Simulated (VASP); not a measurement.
# Ru in VASP: notebook, part 2 of 2

VASP 6.6.1.

### Step 3. Single point, PBEsol

This run uses another cell than the first one, of 13.38 Å³/atom, 0.949 times its volume.

The input, INCAR:

```
  PREC = Accurate
  ENCUT = 500
  EDIFF = 1E-6
  ISMEAR = 0
  SIGMA = 0.1
  LREAL = False
  LASPH = True
  NELM = 120
  ALGO = Normal
  ISIF = 2
  LWAVE = False
  LCHARG = True
  GGA = PS
  LELF = True
  LVHAR = True
  NBANDS = 13
  GGA_COMPAT = False
```

The input, KPOINTS:

```
regular mesh
0
Gamma
  20 20 20
```

The input, POSCAR:

```
Ru
1.0
    0.0000000000      1.8844117174      1.8844117174
    1.8844117174      0.0000000000      1.8844117174
    1.8844117174      1.8844117174      0.0000000000
Ru
1
Direct
    0.0000000000      0.0000000000      0.0000000000
```

Potentials or basis: VASP PAW PBE potentials, release 64 (Ru_pv).

Launch:

```bash
> cat potpaw_PBE.64/Ru_pv/POTCAR > POTCAR
> mpirun -np 1 vasp_std > vasp.out
```

It took 25 s on 1 thread of Intel Xeon 6975P-C (Granite Rapids), shared host; peak memory 0.15 GiB.

The run converged. Its results:

* Free energy: -10.0517 eV
* Pressure: 0.0 GPa
* Band gap on the k mesh: zero (band 7 reaches 15.21 eV, above the bottom of band 8 at 11.49 eV)

Levels at points of the mesh, in eV from the Fermi level:
| k point | band 3 | band 4 | band 5 | band 6 | band 7 | band 8 | band 9 | band 10 | band 11 | band 12 |
| --- | --- | --- | --- | --- | --- | --- | --- | --- | --- | --- |
| (0.00, 0.00, 0.00) | -42.39 | -8.08 | -2.66 | -2.66 | -2.66 | -0.13 | -0.13 | 10.37 | 14.99 | 20.80 |
| (0.50, 0.00, 0.00) | -42.54 | -6.23 | -2.79 | -2.79 | 0.97 | 1.79 | 1.79 | 10.18 | 10.43 | 14.60 |
| (0.50, 0.50, 0.00) | -42.79 | -6.56 | -6.07 | 1.75 | 2.32 | 2.32 | 3.65 | 10.37 | 13.49 | 13.49 |

Caveat: the PAW data sets were made with another functional, which shifts forces and pressure a little.

### Step 4. Single point, PBEsol

This run uses another cell than the first one, of 13.38 Å³/atom, 0.949 times its volume.

The input, INCAR:

```
PREC = Accurate
ENCUT = 500
EDIFF = 1E-6
ISMEAR = 0
SIGMA = 0.1
LREAL = False
LASPH = True
NELM = 120
ALGO = Normal
ISIF = 2
LWAVE = False
LCHARG = True
GGA = PS
LELF = True
LVHAR = True
NBANDS = 13
GGA_COMPAT = False
```

The input, KPOINTS:

```
Automatic mesh
0
Gamma
  20 20 20
```

The input, POSCAR:

```
Ru
1.0
    0.0000000000      1.8844174390      1.8844174390
    1.8844174390      0.0000000000      1.8844174390
    1.8844174390      1.8844174390      0.0000000000
Ru
1
Direct
    0.0000000000      0.0000000000      0.0000000000
```

Launch:

```bash
> cat potpaw_PBE.64/Ru_pv/POTCAR > POTCAR
> mpirun -np 1 vasp_std > vasp.out
```

It took 20 s on 1 thread of Intel Xeon 6975P-C (Granite Rapids), shared host; peak memory 0.15 GiB.

Results (log left out):

| Quantity | Value |
| --- | --- |
| Free energy | -10.0517 eV |
| Pressure | 0.0 GPa |
| Band gap on the k mesh | zero (band 7 reaches 15.21 eV, above the bottom of band 8 at 11.49 eV) |

Levels at points of the mesh, in eV from the Fermi level:
| k point | band 3 | band 4 | band 5 | band 6 | band 7 | band 8 | band 9 | band 10 | band 11 | band 12 |
| --- | --- | --- | --- | --- | --- | --- | --- | --- | --- | --- |
| (0.00, 0.00, 0.00) | -42.39 | -8.08 | -2.66 | -2.66 | -2.66 | -0.13 | -0.13 | 10.37 | 14.99 | 20.80 |
| (0.50, 0.00, 0.00) | -42.54 | -6.23 | -2.79 | -2.79 | 0.97 | 1.79 | 1.79 | 10.18 | 10.43 | 14.60 |
| (0.50, 0.50, 0.00) | -42.79 | -6.56 | -6.07 | 1.75 | 2.32 | 2.32 | 3.65 | 10.37 | 13.49 | 13.49 |

Caveat: the PAW data sets were made with another functional, which shifts forces and pressure a little.

### Step 5. Relaxation of cell and atoms, PBEsol

This run uses another cell than the first one, of 13.34 Å³/atom, 0.946 times its volume.

The input, INCAR:

```
PREC = Accurate
ENCUT = 500
EDIFF = 1E-7
ISMEAR = 0
SIGMA = 0.1
LREAL = F
LASPH = T
NELM = 120
ALGO = Normal
ISIF = 3
LWAVE = F
LCHARG = F
GGA = PS
IBRION = 2
NSW = 100
EDIFFG = -0.01
GGA_COMPAT = F
NELMIN = 4
```

KPOINTS is that of step 4.

The input, POSCAR:

```
Ru
1.0
    0.0000000000      1.8823044709      1.8823044709
    1.8823044709      0.0000000000      1.8823044709
    1.8823044709      1.8823044709      0.0000000000
Ru
1
Direct
    0.0000000000      0.0000000000      0.0000000000
```

Launch:

```bash
> cat potpaw_PBE.64/Ru_pv/POTCAR > POTCAR
> mpirun -np 1 vasp_std > vasp.out
```

Wall time 47 s (1 thread of Intel Xeon 6975P-C (Granite Rapids), shared host); peak memory 0.15 GiB.

It converged, with:

* Free energy: -10.0517 eV
* Relaxed volume: 13.38 Å³/atom
* Relaxed cell: a = 2.665 Å, b = 2.665 Å, c = 2.665 Å, α = 60.00°, β = 60.00°, γ = 60.00°
* Space group after relaxing (to 0.05 Å): Fm-3m (No. 225)
* Energy gained by relaxing: 0.1 meV/atom
* Ionic steps: 3
* Pressure after relaxing: 0.0 GPa
* Band gap on the k mesh: zero (band 7 reaches 15.21 eV, above the bottom of band 8 at 11.49 eV)

The path:
| step | energy change (eV) | largest force (eV/Å) | pressure (GPa) | volume (Å³) |
| --- | --- | --- | --- | --- |
| 1 | 0.0000 | 0.0000 | 1.11 | 13.34 |
| 2 | 0.0013 | 0.0000 | -3.39 | 13.52 |
| 3 | -0.0001 | 0.0000 | 0.01 | 13.38 |

Final structure:
```xyz
1
Lattice="0.0000 1.8843 1.8843 1.8843 0.0000 1.8843 1.8843 1.8843 0.0000" Properties=species:S:1:pos:R:3 pbc="T T T"
Ru    0.0000    0.0000    0.0000
```

Levels at points of the mesh, in eV from the Fermi level:
```tsv
k point	band 4	band 5	band 6	band 7	band 8	band 9	band 10	band 11
(0.00, 0.00, 0.00)	-8.08	-2.66	-2.66	-2.66	-0.13	-0.13	10.37	14.99
(0.50, 0.00, 0.00)	-6.23	-2.79	-2.79	0.97	1.79	1.79	10.18	10.43
(0.50, 0.50, 0.00)	-6.57	-6.07	1.75	2.32	2.32	3.65	10.37	13.49
```

Caveat: the PAW data sets were made with another functional, which shifts forces and pressure a little.

### Step 6. Relaxation of cell and atoms, PBEsol

This run uses another cell than the first one, of 13.35 Å³/atom, 0.947 times its volume.

The input, INCAR:

```
PREC     = Accurate       # precision mode
ENCUT    = 500            # plane-wave cutoff, eV
EDIFF    = 1E-7           # SCF threshold, eV
ISMEAR   = 0              # smearing method
SIGMA    = 0.1            # smearing width, eV
LREAL    = False          # projectors in reciprocal space
LASPH    = True           # aspherical terms in the spheres
NELM     = 120            # most SCF steps
ALGO     = Normal         # electronic algorithm
ISIF     = 3              # what is computed and relaxed
LWAVE    = False          # write WAVECAR
LCHARG   = False          # write CHGCAR
GGA      = PS             # functional
IBRION   = 2              # ionic algorithm
NSW      = 100            # ionic steps
EDIFFG   = -0.01          # ionic threshold
GGA_COMPAT= False        
NELMIN   = 4
```

The input, KPOINTS:

```
regular mesh
0
Gamma
  20 20 20
```

The input, POSCAR:

```
Ru
1.0
    0.0000000000      1.8828868181      1.8828868181
    1.8828868181      0.0000000000      1.8828868181
    1.8828868181      1.8828868181      0.0000000000
Ru
1
Direct
    0.0000000000      0.0000000000      0.0000000000
```

Potentials or basis: VASP PAW PBE potentials, release 64 (Ru_pv).

Launch:

```bash
> cat potpaw_PBE.64/Ru_pv/POTCAR > POTCAR
> mpirun -np 1 vasp_std > vasp.out
```

It took 34 s on 1 thread of Intel Xeon 6975P-C (Granite Rapids), shared host; peak memory 0.15 GiB.

Results (log left out):

* Free energy: -10.0517 eV
* Relaxed volume: 13.38 Å³/atom
* Relaxed cell: a = 2.665 Å, b = 2.665 Å, c = 2.665 Å, α = 60.00°, β = 60.00°, γ = 60.00°
* Space group after relaxing (to 0.05 Å): Fm-3m (No. 225)
* Energy gained by relaxing: 0.1 meV/atom
* Ionic steps: 3
* Pressure after relaxing: 0.0 GPa
* Band gap on the k mesh: zero (band 7 reaches 15.21 eV, above the bottom of band 8 at 11.49 eV)

Final structure:
```
Ru
1.0
     0.00000    1.88432    1.88432
     1.88432    0.00000    1.88432
     1.88432    1.88432    0.00000
Ru
1
Cartesian
  0.0000 0.0000 0.0000
```

Levels at points of the mesh, in eV from the Fermi level:
| k point | band 5 | band 6 | band 7 | band 8 | band 9 | band 10 |
| --- | --- | --- | --- | --- | --- | --- |
| (0.00, 0.00, 0.00) | -2.66 | -2.66 | -2.66 | -0.13 | -0.13 | 10.37 |
| (0.50, 0.00, 0.00) | -2.79 | -2.79 | 0.97 | 1.79 | 1.79 | 10.18 |
| (0.50, 0.50, 0.00) | -6.07 | 1.75 | 2.32 | 2.32 | 3.65 | 10.37 |

Caveat: the PAW data sets were made with another functional, which shifts forces and pressure a little.

### Step 7. Relaxation of cell and atoms, PBEsol

This run uses another cell than the first one, of 13.37 Å³/atom, 0.948 times its volume.

The input, INCAR:

```
PREC = Accurate
ENCUT = 500
EDIFF = 1E-7
ISMEAR = 0
SIGMA = 0.1
LREAL = False
LASPH = True
NELM = 120
ALGO = Normal
ISIF = 3
LWAVE = False
LCHARG = False
GGA = PS
IBRION = 2
NSW = 100
EDIFFG = -0.01
GGA_COMPAT = False
NELMIN = 4
```

The input, KPOINTS:

```
Automatic mesh
0
Gamma
  20 20 20
```

The input, POSCAR:

```
Ru
1.0
    0.0000000000      1.8838138372      1.8838138372
    1.8838138372      0.0000000000      1.8838138372
    1.8838138372      1.8838138372      0.0000000000
Ru
1
Direct
    0.0000000000      0.0000000000      0.0000000000
```

Launch:

```bash
> cat potpaw_PBE.64/Ru_pv/POTCAR > POTCAR
> mpirun -np 1 vasp_std > vasp.out
```

Run time: 32 s. Hardware: 1 thread of Intel Xeon 6975P-C (Granite Rapids), shared host; peak memory 0.16 GiB.

The run converged. Its results:

```
Free energy                            : -10.0517 eV
Relaxed volume                         : 13.38 Å³/atom
Relaxed cell                           : a = 2.665 Å, b = 2.665 Å, c = 2.665 Å, α = 60.00°, β = 60.00°, γ = 60.00°
Space group after relaxing (to 0.05 Å) : Fm-3m (No. 225)
Energy gained by relaxing              : 0.0 meV/atom
Ionic steps                            : 3
Pressure after relaxing                : 0.0 GPa
Band gap on the k mesh                 : zero (band 7 reaches 15.21 eV, above the bottom of band 8 at 11.49 eV)
```

Final structure:
```yaml
crystal:
  lattice:
    - [0.00000, 1.88431, 1.88431]
    - [1.88431, 0.00000, 1.88431]
    - [1.88431, 1.88431, 0.00000]
  atoms:
    - { symbol: Ru, position: [0.00000, 0.00000, 0.00000] }
```

Levels at points of the mesh, in eV from the Fermi level:
```csv
k point,band 4,band 5,band 6,band 7,band 8,band 9,band 10,band 11
"(0.00, 0.00, 0.00)",-8.08,-2.66,-2.66,-2.66,-0.13,-0.13,10.37,14.99
"(0.50, 0.00, 0.00)",-6.23,-2.79,-2.79,0.97,1.79,1.79,10.18,10.43
"(0.50, 0.50, 0.00)",-6.57,-6.07,1.75,2.32,2.32,3.65,10.37,13.49
```

Caveat: the PAW data sets were made with another functional, which shifts forces and pressure a little.

### Step 8. Overview

| task | cell | k mesh | gap on the mesh (eV) | pressure (GPa) | relaxed volume (Å³/atom) |
| --- | --- | --- | --- | --- | --- |
| relaxation of cell and atoms | relaxed from a = 2.749 Å, angles 122.4, 122.4, 85.8°, 1 atom | 8 × 8 × 8 | none | -0.1 | 13.34 |
| single point | a = 2.665 Å, angles 60.0°, 1 atom | 20 × 20 × 20 | none | 0.0 | - |
| relaxation of cell and atoms | relaxed from a = 2.662 Å, angles 60.0°, 1 atom | 20 × 20 × 20 | none | 0.0 | 13.38 |
| relaxation of cell and atoms | relaxed from a = 2.663 Å, angles 60.0°, 1 atom | 20 × 20 × 20 | none | 0.0 | 13.38 |
| relaxation of cell and atoms | relaxed from a = 2.664 Å, angles 60.0°, 1 atom | 20 × 20 × 20 | none | 0.0 | 13.38 |

Alike in all rows: level PBEsol; potentials or basis VASP PAW PBE potentials, release 64 (Ru_pv); no spin polarisation; cutoff (eV) 500; smearing gaussian 0.1 eV.

Caveats: some runs use coarse meshes; the PAW data sets were made with another functional, which shifts forces and pressure a little.

Absolute energies hang on the potentials; compare differences alone.
